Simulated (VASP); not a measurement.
# MoS2 (P6_3/mmc) in VASP: a series of runs

The runs below take MoS2 through single point, relaxation of cell and atoms, with PBE.

Everything below comes from runs of VASP 6.6.1. Logs are shortened: lines on timing, memory, paths and dates and some standing lists are left out, and cuts for length are marked.

## (1) The cell of the first run

Symmetry: P6_3/mmc, No. 194, hexagonal system. Conventional cell: a = 3.093 Å, b = 3.093 Å, c = 11.440 Å, α = 90.00°, β = 90.00°, γ = 120.00°. Within 3.1 Å of Mo (site symmetry -6m2) lie 6 S at 2.38 Å and 6 Mo at 3.09 Å. Within 3.2 Å of S (site symmetry 3m) lie 3 Mo at 2.38 Å and 10 S at 3.09 to 3.14 Å.

## (2) Single point, PBE

The input, INCAR:

```
SYSTEM = MoS2
PREC = Accurate
ENCUT = 520
EDIFF = 1E-6
ISMEAR = 0
SIGMA = 0.02
LREAL = .FALSE.
LASPH = .TRUE.
NELM = 80
ALGO = Normal
ISIF = 2
LWAVE = .FALSE.
LCHARG = .TRUE.
GGA = PE
LELF = .TRUE.
LVHAR = .TRUE.
NBANDS = 35
```

The input, KPOINTS:

```
regular mesh
0
G
  12 12 4
  0 0 0
```

The input, POSCAR:

```
MoS2
1.0
    3.0931966067      0.0000000000      0.0000000000
   -1.5465983033      2.6787868403      0.0000000000
    0.0000000000      0.0000000000     11.4400861334
Mo S
2 4
Direct
    0.6666666667      0.3333333333      0.2500000000
    0.3333333333      0.6666666667      0.7500000000
    0.6666666667      0.3333333333      0.6127363194
    0.3333333333      0.6666666667      0.3872636806
    0.6666666667      0.3333333333      0.8872636806
    0.3333333333      0.6666666667      0.1127363194
```

Potentials or basis: VASP PAW PBE potentials, release 64 (Mo_sv, S).

On the command line:

```
> cat potpaw_PBE.64/Mo_sv/POTCAR potpaw_PBE.64/S/POTCAR > POTCAR
> mpirun -np 1 vasp_std > vasp.out
```

OUTCAR:

```text
SYSTEM = MoS2
   PREC = Accurate
   ENCUT = 520
   EDIFF = 1E-6
   ISMEAR = 0
   LREAL = .FALSE.
   LASPH = .TRUE.
   NELM = 80
   ISIF = 2
   GGA = PE

 ion  position               nearest neighbor table
   1  0.667  0.333  0.250-   4 2.38   6 2.38   4 2.38   6 2.38   4 2.38   6 2.38
   2  0.333  0.667  0.750-   3 2.38   5 2.38   3 2.38   5 2.38   3 2.38   5 2.38
   3  0.667  0.333  0.613-   2 2.38   2 2.38   2 2.38
   4  0.333  0.667  0.387-   1 2.38   1 2.38   1 2.38
   5  0.667  0.333  0.887-   2 2.38   2 2.38   2 2.38
   6  0.333  0.667  0.113-   1 2.38   1 2.38   1 2.38

  LATTYP: Found a hexagonal cell.
 ALAT       =     3.0931966067
 C/A-ratio  =     3.6984671807

  Lattice vectors:

 A1 = (   3.0931966067,   0.0000000000,   0.0000000000)
 A2 = (  -1.5465983033,   2.6787868403,   0.0000000000)
 A3 = (   0.0000000000,   0.0000000000,  11.4400861334)

Analysis of symmetry for initial positions (statically):
=====================================================================
 Subroutine PRICEL returns:
 Original cell was already a primitive cell.

 Routine SETGRP: Setting up the symmetry group for a
 hexagonal supercell.

 Subroutine GETGRP returns: Found 24 space group operations
 (whereof 12 operations were pure point group operations)
 out of a pool of 24 trial point group operations.

The static configuration has the point symmetry D_3d.
 The point group associated with its full space group is D_6h.

Analysis of symmetry for dynamics (positions and initial velocities):
=====================================================================
 Subroutine PRICEL returns:
 Original cell was already a primitive cell.

 Routine SETGRP: Setting up the symmetry group for a
 hexagonal supercell.

 Subroutine GETGRP returns: Found 24 space group operations
 (whereof 12 operations were pure point group operations)
 out of a pool of 24 trial point group operations.

The dynamic configuration has the point symmetry D_3d.
 The point group associated with its full space group is D_6h.

 Subroutine INISYM returns: Found 24 space group operations
 (whereof 12 operations are pure point group operations),
 and found     1 'primitive' translations

----------------------------------------------------------------------------------------

                                     Primitive cell

  volume of cell :      94.7927

  direct lattice vectors                    reciprocal lattice vectors
     3.093196607  0.000000000  0.000000000     0.323290152  0.186651656  0.000000000
    -1.546598303  2.678786840  0.000000000     0.000000000  0.373303312  0.000000000
     0.000000000  0.000000000 11.440086133     0.000000000  0.000000000  0.087411929

  length of vectors
     3.093196607  3.093196607 11.440086133     0.373303312  0.373303312  0.087411929

  position of ions in fractional coordinates (direct lattice)
     0.666666667  0.333333333  0.250000000
     0.333333333  0.666666667  0.750000000
     0.666666667  0.333333333  0.612736319
     0.333333333  0.666666667  0.387263681
     0.666666667  0.333333333  0.887263681
     0.333333333  0.666666667  0.112736319

  ion indices of the primitive-cell ions
   primitive index   ion index
                 1           1
                 2           2
                 3           3
                 4           4
                 5           5
                 6           6

----------------------------------------------------------------------------------------

 KPOINTS: regular mesh

Automatic generation of k-mesh.
 Grid dimensions read from file:
 generate k-points for:   12   12    4

 Generating k-lattice:

  Cartesian coordinates                     Fractional coordinates (reciprocal lattice)
     0.026940846  0.015554305  0.000000000     0.083333333 -0.000000000  0.000000000
     0.000000000  0.031108609  0.000000000     0.000000000  0.083333333  0.000000000
     0.000000000  0.000000000  0.021852982     0.000000000  0.000000000  0.250000000

  Length of vectors
     0.031108609  0.031108609  0.021852982

  Shift w.r.t. Gamma in fractional coordinates (k-lattice)
     0.000000000  0.000000000  0.000000000

 Subroutine IBZKPT returns following result:
 ===========================================

 Found     57 irreducible k-points:

 Following reciprocal coordinates:
            Coordinates               Weight
  0.000000  0.000000  0.000000      1.000000
  0.083333  0.000000  0.000000      6.000000
  0.166667  0.000000  0.000000      6.000000
  0.250000  0.000000  0.000000      6.000000
  0.333333  0.000000  0.000000      6.000000
  0.416667  0.000000  0.000000      6.000000
[... 16 lines left out ...]
  0.250000  0.000000  0.250000     12.000000
  0.333333  0.000000  0.250000     12.000000
 [... further k-points ...]
   k-points           NKPTS =     57   k-points in BZ     NKDIM =     57   number of bands    NBANDS=     35
   number of dos      NEDOS =    301   number of ions     NIONS =      6
   total plane-waves  NPLWV =  51840
   dimension x,y,z NGX =    24 NGY =   24 NGZ =   90
   dimension x,y,z NGXF=    48 NGYF=   48 NGZF=  180
   ions per type =               2   4
   NGX,Y,Z   is equivalent  to a cutoff of  12.90, 12.90, 13.08 a.u.
   NGXF,Y,Z  is equivalent  to a cutoff of  25.80, 25.80, 26.16 a.u.
 SYSTEM =  MoS2
   PREC   = accura    normal or accurate (medium, high low for compatibility)
   ISTART =      0    job   : 0-new  1-cont  2-samecut
   ICHARG =      2    charge: 1-file 2-atom 10-const
   ISPIN  =      1    spin polarized calculation?
   LNONCOLLINEAR =      F non collinear calculations
   LSORBIT =      F    spin-orbit coupling
   LASPH  =      T    aspherical Exc in radial PAW
   ENCUT  =  520.0 eV  38.22 Ry    6.18 a.u.   5.75  5.75 21.27*2*pi/ulx,y,z
   NELM   =     80;   NELMIN=  2; NELMDL= -5     # of ELM steps
   EDIFF  = 0.1E-05   stopping-criterion for ELM
   LREAL  =      F    real-space projection
   EDIFFG = 0.1E-04   stopping-criterion for IOM
   NSW    =      0    number of steps for IOM
   IBRION =     -1    ionic relax: 0-MD 1-quasi-New 2-CG
   NFREE  =      0    steps in history (QN), initial steepest desc. (CG)
   ISIF   =      2    stress and relaxation
   ISYM   =      2    0-nonsym 1-usesym 2-fastsym
   POTIM  = 0.5000    time-step for ionic-motion
   TEBEG  =    0.0;   TEEND  =   0.0 temperature during run
   PSTRESS=    0.0 pullay stress
   NELECT =      52.0000    total number of electrons
   NUPDOWN=      -1.0000    fix difference up-down
   EMIN   =  10.00;   EMAX   =-10.00  energy-range for DOS
   EFERMI =   0.00;   METHOD = LEGACY
   ISMEAR =     0;   SIGMA  =   0.02  broadening in eV -4-tet -1-fermi 0-gaus
   EFERMI_NEDOS =   21; number of points for ismear=-14 and -15
   IALGO  =     38    algorithm
   IMIX   =      4    mixing-type and parameters
     AMIX     =   0.40;   BMIX     =  1.00
     AMIX_MAG =   1.60;   BMIX_MAG =  1.00
  volume/ion in A,a.u.               =      15.80       106.62
  Fermi-wavevector in a.u.,A,eV,Ry     =   1.340142  2.532502 24.435814  1.795982
  Thomas-Fermi vector in A             =   2.468479
   LORBIT       =      0    0 simple, 1 ext, 2 COOP (PROOUT), +10 PAW based schemes
   GGA     = PE    functional components
   LHFCALC =     F    Hartree Fock is set to
   AEXX    =    0.0000 exact exchange contribution
   IVDW    =     0    specifies the selected vdW correction
   LEPSILON=     F    determine dielectric tensor
   LRPA    =     F    only Hartree local field effects (RPA)
 non-spin polarized calculation
 Gauss-broadening in eV      SIGMA  =   0.02
  energy-cutoff  :      520.00
  volume of cell :       94.79
 maximum number of plane-waves:      2576
 NGX is ok and might be reduce to    24

 number of electron      52.0000000 magnetization

 Free energy of the ion-electron system (eV)
  ---------------------------------------------------
  ext. energy  EPLUGINS =         0.00000000
  ---------------------------------------------------
  free energy    TOTEN  =       -43.11418335 eV

  energy without entropy =      -43.11418335  energy(sigma->0) =      -43.11418335

 E-fermi :   9.5611     XC(G=0): -11.5833

 val. band max:        9.4192844473   @ k =   0.0000   0.0000   0.0000
 cond. band min:       9.8512596981   @ k =   0.1667   0.1667   0.0000
 fundamental gap:      0.4319752508
 Fermi energy:         9.5611450755

 k-point     1 :       0.0000    0.0000    0.0000
  band No.  band energies     occupation
      1     -52.2731      2.00000
      2     -52.2730      2.00000
      3     -26.4798      2.00000
      4     -26.4793      2.00000
      5     -26.1699      2.00000
      6     -26.1699      2.00000
[... 27 lines left out ...]
     34      11.8551      0.00000
     35      15.1696      0.00000

 k-point     2 :       0.0833    0.0000    0.0000
  band No.  band energies     occupation
      1     -52.2694      2.00000
      2     -52.2694      2.00000
      3     -26.4729      2.00000
      4     -26.4725      2.00000
      5     -26.2044      2.00000
      6     -26.2044      2.00000
[... 27 lines left out ...]
     34      11.7530      0.00000
     35      15.6791      0.00000

 k-point     3 :       0.1667    0.0000    0.0000
  band No.  band energies     occupation
      1     -52.2594      2.00000
      2     -52.2594      2.00000
      3     -26.4540      2.00000
      4     -26.4537      2.00000
      5     -26.2975      2.00000
      6     -26.2975      2.00000
[... 27 lines left out ...]
     34      12.2080      0.00000
     35      16.7323      0.00000
[... 723 lines left out ...]
 k-point    23 :       0.2500    0.0000    0.2500
  band No.  band energies     occupation
      1     -52.2457      2.00000
      2     -52.2457      2.00000
      3     -26.4282      2.00000
      4     -26.4280      2.00000
      5     -26.4228      2.00000
      6     -26.4228      2.00000
[... 27 lines left out ...]
     34      12.6825      0.00000
     35      16.4520      0.00000

 k-point    24 :       0.3333    0.0000    0.2500
  band No.  band energies     occupation
      1     -52.2320      2.00000
      2     -52.2320      2.00000
      3     -26.5457      2.00000
      4     -26.5457      2.00000
      5     -26.4022      2.00000
      6     -26.4021      2.00000
[... 27 lines left out ...]
     34      13.0417      0.00000
     35      15.6227      0.00000

 [... further k-points ...]
[... 5 lines left out ...]
  --------------------------------------------------------------------------------------
  -------------------------------------------------------------------------------------
  Total        7.0119066      7.0119066      6.9600003      0.0000000     -0.0000000      0.0000000
  in kB      118.5145655    118.5145655    117.6372505      0.0000000     -0.0000000      0.0000000
  external PRESSURE =     118.2221272 kB  Pullay stress =       0.0000000 kB

 VOLUME and BASIS-vectors are now :
 -----------------------------------------------------------------------------
  energy-cutoff  :      520.00
  volume of cell :       94.79
      direct lattice vectors                 reciprocal lattice vectors
     3.093196607  0.000000000  0.000000000     0.323290152  0.186651656  0.000000000
    -1.546598303  2.678786840  0.000000000     0.000000000  0.373303312  0.000000000
     0.000000000  0.000000000 11.440086133     0.000000000  0.000000000  0.087411929

 POSITION                                       TOTAL-FORCE (eV/Angst)
 -----------------------------------------------------------------------------------
      1.54660      0.89293      2.86002         0.000000     -0.000000      0.000000
     -0.00000      1.78586      8.58006         0.000000      0.000000      0.000000
      1.54660      0.89293      7.00976        -0.000000      0.000000      0.018842
     -0.00000      1.78586      4.43033        -0.000000     -0.000000     -0.018842
      1.54660      0.89293     10.15037        -0.000000     -0.000000     -0.018842
     -0.00000      1.78586      1.28971         0.000000      0.000000      0.018842
 -----------------------------------------------------------------------------------
    total drift:                               -0.000000      0.000000     -0.000000

  FREE ENERGIE OF THE ION-ELECTRON SYSTEM (eV)
  ---------------------------------------------------
  free  energy   TOTEN  =       -43.1141833464 eV

  energy  without entropy=      -43.1141833464  energy(sigma->0) =      -43.11418335
```

Wall time 3.3 min (1 thread of Intel Xeon 6975P-C (Granite Rapids), shared host); peak memory 0.3 GiB.

Results:

```yaml
Free_energy: -43.1142 eV
Pressure: 11.8 GPa
Largest_force: 0.019 eV/Å
Band_gap_on_the_k_mesh: 0.43 eV (least direct gap 1.84 eV)
```

Forces on the atoms (eV/Å):
```
Mo   0.000  0.000  0.000
Mo   0.000  0.000  0.000
S    0.000  0.000  0.019
S    0.000  0.000 -0.019
S    0.000  0.000 -0.019
S    0.000  0.000  0.019
```

Levels at points of the mesh, in eV from the valence-band top:
| k point | band 22 | band 23 | band 24 | band 25 | band 26 | band 27 | band 28 | band 29 | band 30 | band 31 |
| --- | --- | --- | --- | --- | --- | --- | --- | --- | --- | --- |
| (0.00, 0.00, 0.00) | -2.27 | -2.27 | -1.72 | -0.81 | 0.00 | 1.97 | 1.97 | 1.98 | 1.98 | 2.04 |
| (0.50, 0.00, 0.00) | -2.78 | -2.08 | -1.84 | -1.58 | -1.55 | 1.59 | 1.68 | 1.86 | 2.38 | 2.65 |
| (0.00, 0.00, 0.50) | -2.34 | -2.34 | -2.34 | -0.22 | -0.22 | 1.95 | 1.95 | 1.95 | 1.95 | 2.26 |
| (0.50, 0.00, 0.50) | -3.12 | -1.81 | -1.81 | -1.68 | -1.68 | 1.62 | 1.62 | 2.15 | 2.15 | 3.16 |

Caveat: the cell stands under pressure.

(Continued in part 2 of 2.)

The gap in the log of VASP goes by the Fermi energy; the results here count the filled bands.